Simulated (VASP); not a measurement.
Si2Ni: single point with PBE

Si2Ni:

```
CELL_PARAMETERS angstrom
0.00000 2.67495 2.67495
2.67495 0.00000 2.67495
2.67495 2.67495 0.00000
ATOMIC_POSITIONS crystal
Si 0.25000 0.25000 0.25000
Si 0.75000 0.75000 0.75000
Ni 0.00000 0.00000 0.00000
```

```
Program             : VASP 6.6.1
Task                : single point
Functional          : PBE
Potentials or basis : VASP PAW PBE potentials, release 64 (Si, Ni)
Cutoff              : 600 eV
k mesh              : 12 × 12 × 12
Occupations         : methfessel-paxton, width 0.001 eV
Spin                : no spin polarisation
```

```yaml
Pressure: 8.2 GPa
Band_gap_on_the_k_mesh: zero (bands 9 and 10 overlap by 2.12 eV)
```

Levels at points of the mesh, in eV from the Fermi level:
```csv
k point,band 5,band 6,band 7,band 8,band 9,band 10,band 11,band 12,band 13,band 14
"(0.00, 0.00, 0.00)",-3.72,-3.72,-0.07,1.71,1.71,1.71,2.21,2.21,2.21,4.77
"(0.50, 0.00, 0.00)",-3.90,-3.52,-3.52,-1.55,-1.55,1.79,1.79,1.82,2.77,9.27
"(0.50, 0.50, 0.00)",-4.70,-3.80,-3.80,-3.62,-3.29,-0.41,1.32,7.69,8.54,8.54
```

Wall time 95 s on 1 thread of Intel Xeon 8481C (shared host), peak memory 0.2 GiB.

Caveat: the cell stands under pressure. Spin polarisation is off, so any magnetic state and its effect on volume and gap are missing.
